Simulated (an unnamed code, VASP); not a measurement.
# SiF: VASP beside the unnamed code

File INCAR:

```
ALGO     = Normal         # electronic algorithm
DIPOL    = 0.5 0.5 0.500
EDIFF    = 1E-7           # SCF threshold, eV
EDIFFG   = -0.01          # ionic threshold
ENCUT    = 520            # plane-wave cutoff, eV
GGA      = PE             # functional
GGA_COMPAT= False        
IBRION   = 2              # ionic algorithm
IDIPOL   = 3            
ISIF     = 2              # what is computed and relaxed
ISMEAR   = 0              # smearing method
IVDW     = 12             # dispersion correction
LASPH    = True           # aspherical terms in the spheres
LCHARG   = False          # write CHGCAR
LDIPOL   = True         
LREAL    = False          # projectors in reciprocal space
LWAVE    = False          # write WAVECAR
NELM     = 120            # most SCF steps
NELMDL   = -8           
NELMIN   = 4            
NSW      = 60             # ionic steps
PREC     = Accurate       # precision mode
SIGMA    = 0.02           # smearing width, eV
```

The input KPOINTS:

```
k-points
0
Gamma
  9 9 1
```

File POSCAR:

```
SiF
1.0
    3.7813570938      0.0000000000      0.0000000000
   -1.8906785469      3.2747513040      0.0000000000
    0.0000000000      0.0000000000     32.0000000000
Si F
2 2
Direct
    0.3333333333      0.6666666667      0.5110507894
    0.6666666667      0.3333333333      0.4889492106
    0.3333333333      0.6666666667      0.5618811529
    0.6666666667      0.3333333333      0.4381188471
```

Input for the unnamed code:

```yaml
crystal:
  lattice:
    - [3.7813570938, 0.0, 0.0]
    - [-1.8906785469, 3.274751304, 0.0]
    - [0.0, 0.0, 32.0]
  atoms:
    - { symbol: Si, position: [0.3333333333, 0.6666666667, 0.5110507894] }
    - { symbol: Si, position: [0.6666666667, 0.3333333333, 0.4889492106] }
    - { symbol: F, position: [0.3333333333, 0.6666666667, 0.5618811529] }
    - { symbol: F, position: [0.6666666667, 0.3333333333, 0.4381188471] }
  periodic: [true, true, false]
basis:
  ecutwfc: 420
kpoints:
  mp_grid: { grid: [9, 9, 1] }
  band_path:
    path:
      - [0, 0, 0]
      - [0.5, 0, 0]
      - [0.333333333333, 0.333333333333, 0]
      - [0, 0, 0]
    npoints: 8
hamiltonian:
  xc: pbe
  dispersion: d3bj
scf:
  occupations: { method: gaussian, width: 0.02 }
output:
  forces: true
  stress: true
  eigenvalues: true
relax:
  adjacent_minimum: "off"
  f_tol: 0.01
  max_steps: 40
```

Change from the starting cell: biaxial strain -0.040, atoms relaxed.

Alike in both runs: task relaxation of the atoms; functional PBE; dispersion D3(BJ); k mesh 9 × 9 × 1; occupations gaussian, width 0.02 eV; no spin polarisation.

```csv
,VASP,unnamed code
version,VASP 6.6.1,unnamed code
potentials or method,"VASP PAW PBE potentials, release 64 (Si, F), cutoff 520 eV","scalar-relativistic, plane waves, PAW"
valence electrons in the cell,22,22
```

VASP gave:

| Property | Result |
| --- | --- |
| gap on the k mesh at the Fermi level, each at its own relaxed structure (eV) | 0.32 |

Question: Estimate the unnamed code's values.

Answer: gap on the k mesh at the Fermi level, each at its own relaxed structure (eV): 0.31.

The unnamed code's warnings: stress scf threshold loose.
